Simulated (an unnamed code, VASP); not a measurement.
# Sc: VASP beside the unnamed code

```
CELL_PARAMETERS angstrom
3.33091 0.00000 0.00000
-1.66546 2.88466 0.00000
0.00000 0.00000 5.30822
ATOMIC_POSITIONS crystal
Sc 0.66667 0.33333 0.75000
Sc 0.33333 0.66667 0.25000
```

Change from the starting cell: volume scaled by 1.02.

Alike in both runs: task single point; functional pbe exchange, lyp correlation; k mesh 7 × 7 × 4; occupations fermi-dirac, width 0.01 eV; non-collinear spin.

|  | VASP | unnamed code |
| --- | --- | --- |
| version | VASP 6.6.1 | unnamed code |
| potentials or method | VASP PAW PBE potentials, release 64 (Sc_sv), cutoff 500 eV | all-electron LAPW, point nuclei |

```csv
,VASP,unnamed code,unnamed code less VASP
gap on the k mesh at the Fermi level (eV),none,none,-
pressure (GPa),-1.1,-1.1,-0.01
"traceless stress, the component that is largest in VASP (GPa)",-1.61,-1.61,-0.001
net moment per atom (μB),0.00,0.00,0.000
```

VASP's potentials were made for PBE, not for pbe exchange, lyp correlation. A gap of «none» marks a metal or a gap that the smearing closes. The unnamed code ran all-electron here, and VASP with PAW potentials.

Noted on the unnamed code's run: the k mesh is thin for a metal, which can move the energy by tens of meV per atom.

Cost of the runs:

|  | VASP | unnamed code |
| --- | --- | --- |
| wall time | not given | 74 s |
| run on | 1 core | 1 thread |
| processor | AMD EPYC 9R45 (Zen 5) | Intel Xeon Platinum 8488C (Sapphire Rapids) |
| launch command | `mpirun -np 1 vasp_ncl > vasp.out` | `dft run input.yaml --threads 1 --pin off --max-ram 2560MiB --backend cpu --events-out ev --progress --plain --runs-dir out` |

Each time is that of a single run on a host shared with other jobs, which can slow it. A run may also have computed things that aren't shown. The unnamed code was a development build. These times show the scale of the cost.
